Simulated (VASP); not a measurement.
Here is a VASP 6.6.1 calculation.

File INCAR:

```
  PREC = Accurate
  ENCUT = 520
  EDIFF = 1E-6
  ISMEAR = -1
  SIGMA = 0.1
  LREAL = F
  LASPH = T
  NELM = 60
  ALGO = Normal
  ISIF = 2
  LWAVE = F
  LCHARG = F
  GGA = PE
  IVDW = 12
  NBANDS = 84
```

Contents of KPOINTS:

```
Automatic mesh
0
Gamma
  2 2 2
```

The input POSCAR:

```
Ti12H
1.0
    5.9000000000      0.0000000000      0.0000000000
   -4.4250000000      7.6643250000      0.0000000000
    0.0000000000      0.0000000000      4.6846000000
Ti H
12 1
Direct
    0.0015170622     -0.0008872143      0.0001622534
    0.1658722279      0.2245856349      0.4954230241
    0.0143549422      0.3377469564      0.0012299268
    0.1680370499      0.5571741584      0.4925751497
   -0.0028834351      0.6631104562     -0.0023490116
    0.1614902148      0.8866589984      0.4986164517
    0.4900375491     -0.0131964253      0.0073686666
    0.6648207460      0.2230209463      0.4936445362
    0.4944272713      0.3371282802      0.0036050390
    0.6620577982      0.5556933754      0.4951204400
    0.5051503196      0.6682032423     -0.0043816616
    0.6649069752      0.8886498042      0.4979540359
    0.6652830787      0.2188637869      0.8955625500
```

Potentials or basis: VASP PAW PBE potentials, release 64 (Ti_sv, H).

The run is started by

```sh
$ cat potpaw_PBE.64/Ti_sv/POTCAR potpaw_PBE.64/H/POTCAR > POTCAR
$ mpirun -np 1 vasp_std > vasp.out
```

Q: Estimate the largest force.

A: 0.031 eV/Å.

Q: Predict the band gap on the k mesh.

A: Zero (an odd number of electrons rules out a gap without spin polarisation).

Q: Estimate the dispersion energy per atom.

A: -0.561 eV.

Forces in eV/Å, atoms in the order of the input:
```
Ti   0.001 -0.009 -0.008
Ti  -0.002  0.008  0.006
Ti   0.017  0.004 -0.013
Ti  -0.006  0.009 -0.003
Ti   0.000  0.001 -0.001
Ti  -0.003  0.005  0.002
Ti   0.003 -0.022  0.010
Ti   0.000  0.006 -0.030
Ti  -0.008  0.004 -0.004
Ti   0.000  0.006  0.010
Ti   0.002 -0.008  0.004
Ti   0.001  0.000  0.003
H   -0.004 -0.003  0.027
```

Caveat: the k points lie up to 0.67 Å⁻¹ apart, too coarse for converged energies and pressures of a metal.

Run time: the PBE+D3(BJ) single point behind this (13 atoms in its input) took 3 min of wall time on one MPI rank of AMD EPYC 9R45 (Zen 5). The host was shared with other jobs.
